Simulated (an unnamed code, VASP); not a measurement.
**Two plane-wave programs on Hg**

File INCAR:

```
PREC = Accurate ; ENCUT = 500
EDIFF = 1E-6 ; ISMEAR = 0
SIGMA = 0.1 ; LREAL = False
LASPH = True ; NELM = 120
ALGO = Normal ; ISIF = 2
LWAVE = False ; LCHARG = False
GGA = PS ; NBANDS = 12
GGA_COMPAT = False
```

Contents of KPOINTS:

```
Automatic mesh
0
Gamma
  6 6 6
```

POSCAR

```
Hg
1.0
    1.7300004553      0.9988162286      2.2340000000
   -1.7300004553      0.9988162286      2.2340000000
    0.0000000000     -1.9976324571      2.2340000000
Hg
1
Direct
    0.0000000000      0.0000000000      0.0000000000
```

Input for the unnamed code:

```yaml
crystal:
  lattice:
    - [1.7300004553, 0.9988162286, 2.234]
    - [-1.7300004553, 0.9988162286, 2.234]
    - [0.0, -1.9976324571, 2.234]
  atoms:
    - { symbol: Hg, position: [0.0, 0.0, 0.0] }
basis:
  ecutwfc: 420
kpoints:
  mp_grid: { grid: [6, 6, 6] }
hamiltonian:
  xc: pbesol
scf:
  occupations: { method: gaussian, width: 0.1 }
output:
  forces: true
  stress: true
  eigenvalues: true
```

Alike in both runs: task single point; functional PBEsol; k mesh 6 × 6 × 6; occupations gaussian, width 0.1 eV; no spin polarisation.

|  | VASP | unnamed code |
| --- | --- | --- |
| version | VASP 6.6.1 | unnamed code |
| potentials or method | VASP PAW PBE potentials, release 64 (Hg) | scalar-relativistic, plane waves, PAW |
| plane-wave cutoff (eV) | 500 | 420 |
| valence electrons in the cell | 12 | 20 |

The unnamed code gave:

| Item | Value |
| --- | --- |
| gap on the k mesh at the Fermi level (eV) | none |
| pressure (GPa) | -0.1 |
| traceless stress, the component that is largest in VASP (GPa) | 0.38 |

Task: Estimate VASP's values.

Result: gap on the k mesh at the Fermi level (eV): none; pressure (GPa): 0.4; traceless stress, the component that is largest in VASP (GPa): 0.53.

VASP's potentials were made for PBE, not for PBEsol. A gap of «none» marks a metal or a gap that the smearing closes. VASP's potentials hold 12 valence electrons a cell and the unnamed code's 20, so a difference there can come from the potentials and not from the codes.

The k mesh is coarse, so the values compare programs but aren't converged. Neither program's run includes spin-orbit coupling.

Time and hardware:

- unnamed code: 0.73 s of wall time on 1 thread (processor not recorded), started by `dft run input.yaml --threads 1 --pin off --max-ram 1228MiB --backend cpu --events-out ev --progress --plain --runs-dir out`.

Each time is that of a single run on a host shared with other jobs, which can slow it. A time includes anything else that the run computed. The unnamed code was a development build.
